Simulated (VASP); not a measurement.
**Ta: single point with r2SCAN**

The system is Ta.

```xyz
1
Lattice="-1.6474 1.6474 1.6474 1.6474 -1.6474 1.6474 1.6474 1.6474 -1.6474" Properties=species:S:1:pos:R:3 pbc="T T T"
Ta    0.0000    0.0000    0.0000
```

```json
{"Program": "VASP 6.6.1", "Task": "single point", "Functional": "r2SCAN", "Potentials or basis": "VASP PAW PBE potentials, release 64 (Ta_pv)", "Cutoff": "520 eV", "k mesh": "24 × 24 × 24", "Occupations": "fermi-dirac, width 0.08 eV", "Spin": "no spin polarisation", "Dipole correction": "no", "Further INCAR settings": "ALGO = Normal; EDIFF = 1e-06; NBANDS = 12"}
```

```
Pressure               : 2.7 GPa
Band gap on the k mesh : zero (an odd number of electrons rules out a gap without spin polarisation)
```

Levels at points of the mesh, in eV from the Fermi level:
```csv
k point,band 4,band 5,band 6,band 7,band 8,band 9
"(0.00, 0.00, 0.00)",-8.36,0.84,0.84,0.84,4.36,4.36
"(0.50, 0.00, 0.00)",-4.59,-1.59,1.50,4.23,5.31,8.16
"(0.50, 0.50, 0.50)",-3.99,-3.99,7.17,7.17,7.17,9.09
```

It took 8.6 min on 1 thread of AMD EPYC 7R43 64-Core Processor (Zen 3), on a shared host, peak memory 0.18 GiB.

Caveat: the PAW data sets were made with another functional, which shifts forces and pressure a little; spin-orbit coupling is left out, which moves the levels of the heavy elements.
